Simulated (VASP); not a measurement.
Wanted: the native input for a VASP 6.6.1 run.

| Property | Result |
| --- | --- |
| Task | single point |
| Functional | PBEsol |
| Potentials or basis | VASP PAW PBE potentials, release 64 (Cu) |
| Cutoff | 520 eV |
| k mesh | 18 × 18 × 10 |
| Occupations | gaussian, width 0.1 eV |
| Spin | no spin polarisation |
| Dipole correction | no |
| Further INCAR settings | ALGO = Normal; EDIFF = 1e-07; NBANDS = 18 |

The structure of Cu lies in POSCAR:

```
Cu
1.0
    2.4268478678      0.0000000000      0.0000000000
   -1.2134239339      2.1017119046      0.0000000000
    0.0000000000      0.0000000000      3.9652878383
Cu
2
Direct
    0.3333333333      0.6666666667      0.2500000000
    0.6666666667      0.3333333333      0.7500000000
```

This isn't the form of Cu at room conditions, which is fcc.

One way to write it, as run:

INCAR

```
  ALGO = Normal
  EDIFF = 1E-7
  ENCUT = 520
  GGA = PS
  ISIF = 2
  ISMEAR = 0
  LASPH = T
  LCHARG = F
  LREAL = F
  LWAVE = F
  NBANDS = 18
  NELM = 60
  PREC = Accurate
  SIGMA = 0.1
```

KPOINTS

```
k-points
0
Gamma
  18 18 10
```

Potentials or basis: VASP PAW PBE potentials, release 64 (Cu).

The run is started by

```sh
$ cat potpaw_PBE.64/Cu/POTCAR > POTCAR
$ mpirun -np 1 vasp_std > vasp.out
```

Results of the run:

```yaml
Pressure: 25.8 GPa
Band_gap_on_the_k_mesh: zero (bands 11 and 12 overlap by 6.62 eV)
```

Caveat: the cell stands under pressure; the PAW data sets were made with another functional, which shifts forces and pressure a little.

It took 66 s on 1 thread of Intel(R) Xeon(R) Platinum 8259CL CPU @ 2.50GHz (Skylake/Cascade Lake), with other jobs on the host, peak memory 0.18 GiB.
